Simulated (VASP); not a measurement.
# ZnS (P6_3mc) in VASP: single point with PBE

Aim: the single point of ZnS with PBE.

Everything below comes from runs of VASP 6.6.1. Logs are shortened: lines on timing, memory, paths and dates and some standing lists are left out, and cuts for length are marked.

## (1) The cell of the first run

It takes space group P6_3mc (No. 186, hexagonal). Conventional cell: a = 3.845 Å, b = 3.845 Å, c = 6.306 Å, α = 90.00°, β = 90.00°, γ = 120.00°. Zn (site symmetry 3m) has 4 S at 2.36 Å within 3.1 Å. Within 3.1 Å of S (site symmetry 3m) lie 4 Zn at 2.36 Å.

## (2) Single point, PBE

INCAR reads:

```
SYSTEM = ZnS
PREC = Accurate
ENCUT = 500
EDIFF = 1E-6
ISMEAR = 0
SIGMA = 0.02
LREAL = .FALSE.
LASPH = .TRUE.
NELM = 120
ALGO = Normal
ISIF = 2
LWAVE = .FALSE.
LCHARG = .FALSE.
GGA = PE
NBANDS = 26
GGA_COMPAT = .FALSE.
```

KPOINTS reads:

```
Automatic mesh
0
G
  9 9 6
  0 0 0
```

POSCAR reads:

```
ZnS
1.0
    3.8452384872      0.0000000000      0.0000000000
   -1.9226192436      3.3300742135      0.0000000000
    0.0000000000      0.0000000000      6.3057358543
Zn S
2 2
Direct
    0.3333333333      0.6666666667      0.0012305795
    0.6666666667      0.3333333333      0.5012305795
    0.3333333333      0.6666666667      0.3757694205
    0.6666666667      0.3333333333      0.8757694205
```

Potentials or basis: VASP PAW PBE potentials, release 64 (Zn, S).

The run is started by

```
> cat potpaw_PBE.64/Zn/POTCAR potpaw_PBE.64/S/POTCAR > POTCAR
> mpirun -np 1 vasp_std > vasp.out
```

OUTCAR:

```text
SYSTEM = ZnS
   PREC = Accurate
   ENCUT = 500
   EDIFF = 1E-6
   ISMEAR = 0
   LREAL = .FALSE.
   LASPH = .TRUE.
   NELM = 120
   ISIF = 2
   GGA = PE

 ion  position               nearest neighbor table
   1  0.333  0.667  0.001-   4 2.36   4 2.36   4 2.36   3 2.36
   2  0.667  0.333  0.501-   3 2.36   3 2.36   3 2.36   4 2.36
   3  0.333  0.667  0.376-   2 2.36   2 2.36   2 2.36   1 2.36
   4  0.667  0.333  0.876-   1 2.36   1 2.36   1 2.36   2 2.36

  LATTYP: Found a hexagonal cell.
 ALAT       =     3.8452384872
 C/A-ratio  =     1.6398816030

  Lattice vectors:

 A1 = (   3.8452384872,   0.0000000000,   0.0000000000)
 A2 = (  -1.9226192436,   3.3300742135,   0.0000000000)
 A3 = (   0.0000000000,   0.0000000000,   6.3057358543)

Analysis of symmetry for initial positions (statically):
=====================================================================
 Subroutine PRICEL returns:
 Original cell was already a primitive cell.

 Routine SETGRP: Setting up the symmetry group for a
 hexagonal supercell.

 Subroutine GETGRP returns: Found 12 space group operations
 (whereof  6 operations were pure point group operations)
 out of a pool of 24 trial point group operations.

The static configuration has the point symmetry C_3v.
 The point group associated with its full space group is C_6v.

Analysis of symmetry for dynamics (positions and initial velocities):
=====================================================================
 Subroutine PRICEL returns:
 Original cell was already a primitive cell.

 Routine SETGRP: Setting up the symmetry group for a
 hexagonal supercell.

 Subroutine GETGRP returns: Found 12 space group operations
 (whereof  6 operations were pure point group operations)
 out of a pool of 24 trial point group operations.

The dynamic configuration has the point symmetry C_3v.
 The point group associated with its full space group is C_6v.

 Subroutine INISYM returns: Found 12 space group operations
 (whereof  6 operations are pure point group operations),
 and found     1 'primitive' translations

----------------------------------------------------------------------------------------

                                     Primitive cell
[... 90 lines left out ...]
   LNONCOLLINEAR =      F non collinear calculations
   LSORBIT =      F    spin-orbit coupling
   LASPH  =      T    aspherical Exc in radial PAW
   ENCUT  =  500.0 eV  36.75 Ry    6.06 a.u.   7.01  7.01 11.50*2*pi/ulx,y,z
   NELM   =    120;   NELMIN=  2; NELMDL= -5     # of ELM steps
   EDIFF  = 0.1E-05   stopping-criterion for ELM
   LREAL  =      F    real-space projection
   EDIFFG = 0.1E-04   stopping-criterion for IOM
   NSW    =      0    number of steps for IOM
   IBRION =     -1    ionic relax: 0-MD 1-quasi-New 2-CG
   NFREE  =      0    steps in history (QN), initial steepest desc. (CG)
   ISIF   =      2    stress and relaxation
   ISYM   =      2    0-nonsym 1-usesym 2-fastsym
   POTIM  = 0.5000    time-step for ionic-motion
   TEBEG  =    0.0;   TEEND  =   0.0 temperature during run
   PSTRESS=    0.0 pullay stress
   NELECT =      36.0000    total number of electrons
   NUPDOWN=      -1.0000    fix difference up-down
   EMIN   =  10.00;   EMAX   =-10.00  energy-range for DOS
   EFERMI =   0.00;   METHOD = LEGACY
   ISMEAR =     0;   SIGMA  =   0.02  broadening in eV -4-tet -1-fermi 0-gaus
   EFERMI_NEDOS =   21; number of points for ismear=-14 and -15
   IALGO  =     38    algorithm
   IMIX   =      4    mixing-type and parameters
     AMIX     =   0.40;   BMIX     =  1.00
     AMIX_MAG =   1.60;   BMIX_MAG =  1.00
  volume/ion in A,a.u.               =      20.19       136.22
  Fermi-wavevector in a.u.,A,eV,Ry     =   1.250656  2.363398 21.281436  1.564141
  Thomas-Fermi vector in A             =   2.384640
   LORBIT       =      0    0 simple, 1 ext, 2 COOP (PROOUT), +10 PAW based schemes
   GGA     = PE    functional components
   LHFCALC =     F    Hartree Fock is set to
   AEXX    =    0.0000 exact exchange contribution
   IVDW    =     0    specifies the selected vdW correction
   LEPSILON=     F    determine dielectric tensor
   LRPA    =     F    only Hartree local field effects (RPA)
 non-spin polarized calculation
 Gauss-broadening in eV      SIGMA  =   0.02
  energy-cutoff  :      500.00
  volume of cell :       80.74
 maximum number of plane-waves:      2067
 NGX is ok and might be reduce to    28

 number of electron      36.0000006 magnetization

 Free energy of the ion-electron system (eV)
  ---------------------------------------------------
  ext. energy  EPLUGINS =         0.00000000
  ---------------------------------------------------
  free energy    TOTEN  =       -13.69333060 eV

  energy without entropy =      -13.69333060  energy(sigma->0) =      -13.69333060

 E-fermi :   2.0407     XC(G=0):  -9.5161

 val. band max:        1.9132446935   @ k =   0.0000   0.0000   0.0000
 cond. band min:       3.9947647972   @ k =   0.0000   0.0000   0.0000
 fundamental gap:      2.0815201037
 Fermi energy:         2.0407495181

 k-point     1 :       0.0000    0.0000    0.0000
  band No.  band energies     occupation
      1     -11.0941      2.00000
      2     -10.2053      2.00000
      3      -4.3421      2.00000
      4      -4.3303      2.00000
      5      -4.3303      2.00000
      6      -4.2523      2.00000
[... 685 lines left out ...]
     25      11.8458      0.00000
     26      11.9485      0.00000

 [... further k-points ...]

------------------------ aborting loop because EDIFF is reached ----------------------------------------

  FORCE on cell =-STRESS in cart. coord.  units (eV):
  Direction    XX          YY          ZZ          XY          YZ          ZX
  --------------------------------------------------------------------------------------
  -------------------------------------------------------------------------------------
  Total        0.0674138      0.0674138      0.0664625      0.0000000     -0.0000000      0.0000000
  in kB        1.3376613      1.3376613      1.3187852      0.0000000     -0.0000000      0.0000000
  external PRESSURE =       1.3313693 kB  Pullay stress =       0.0000000 kB

 VOLUME and BASIS-vectors are now :
 -----------------------------------------------------------------------------
  energy-cutoff  :      500.00
  volume of cell :       80.74
      direct lattice vectors                 reciprocal lattice vectors
     3.845238487  0.000000000  0.000000000     0.260061893  0.150146804  0.000000000
    -1.922619244  3.330074214  0.000000000     0.000000000  0.300293608  0.000000000
     0.000000000  0.000000000  6.305735854     0.000000000  0.000000000  0.158585774

 POSITION                                       TOTAL-FORCE (eV/Angst)
 -----------------------------------------------------------------------------------
     -0.00000      2.22005      0.00776         0.000000     -0.000000      0.000885
      1.92262      1.11002      3.16063        -0.000000      0.000000      0.000885
     -0.00000      2.22005      2.36950         0.000000     -0.000000     -0.000885
      1.92262      1.11002      5.52237         0.000000     -0.000000     -0.000885
 -----------------------------------------------------------------------------------
    total drift:                               -0.000001     -0.000001     -0.001065

  FREE ENERGIE OF THE ION-ELECTRON SYSTEM (eV)
  ---------------------------------------------------
  free  energy   TOTEN  =       -13.6933305989 eV

  energy  without entropy=      -13.6933305989  energy(sigma->0) =      -13.69333060
```

OSZICAR:

```text
N       E                     dE             d eps       ncg     rms          rms(c)
DAV:   1     0.238798016177E+03    0.23880E+03   -0.16714E+04  2496   0.161E+03
DAV:   2     0.951459235034E+01   -0.22928E+03   -0.21886E+03  2584   0.340E+02
DAV:   3    -0.139740883843E+02   -0.23489E+02   -0.23262E+02  2966   0.109E+02
DAV:   4    -0.145393381098E+02   -0.56525E+00   -0.56411E+00  2934   0.171E+01
DAV:   5    -0.145479673503E+02   -0.86292E-02   -0.86274E-02  3018   0.208E+00    0.935E+00
DAV:   6    -0.137024580824E+02    0.84551E+00   -0.16363E+00  3784   0.364E+01    0.724E+00
DAV:   7    -0.136978672003E+02    0.45909E-02   -0.11639E+00  2644   0.631E+00    0.337E+00
DAV:   8    -0.136923270885E+02    0.55401E-02   -0.34543E-02  3048   0.185E+00    0.915E-01
DAV:   9    -0.136929427938E+02   -0.61571E-03   -0.80389E-03  3388   0.133E+00    0.219E-01
DAV:  10    -0.136931071234E+02   -0.16433E-03   -0.63246E-04  2908   0.319E-01    0.902E-02
DAV:  11    -0.136933283003E+02   -0.22118E-03   -0.35895E-04  2580   0.120E-01    0.553E-02
DAV:  12    -0.136933273620E+02    0.93833E-06   -0.11555E-05  2984   0.282E-02    0.112E-02
DAV:  13    -0.136933305490E+02   -0.31870E-05   -0.47633E-06  2490   0.143E-02    0.247E-03
DAV:  14    -0.136933305989E+02   -0.49949E-07   -0.39924E-07  2058   0.131E-02
   1 F= -.13693331E+02 E0= -.13693331E+02  d E =-.103621E-21
```

Run time: 66 s. Hardware: 1 thread of Intel Xeon Platinum 8259CL at 2.50GHz (Skylake/Cascade Lake), shared host; peak memory 0.23 GiB.

What came out:

| Quantity | Value |
| --- | --- |
| Free energy | -13.6933 eV |
| Pressure | 0.1 GPa |
| Band gap on the k mesh | 2.08 eV |
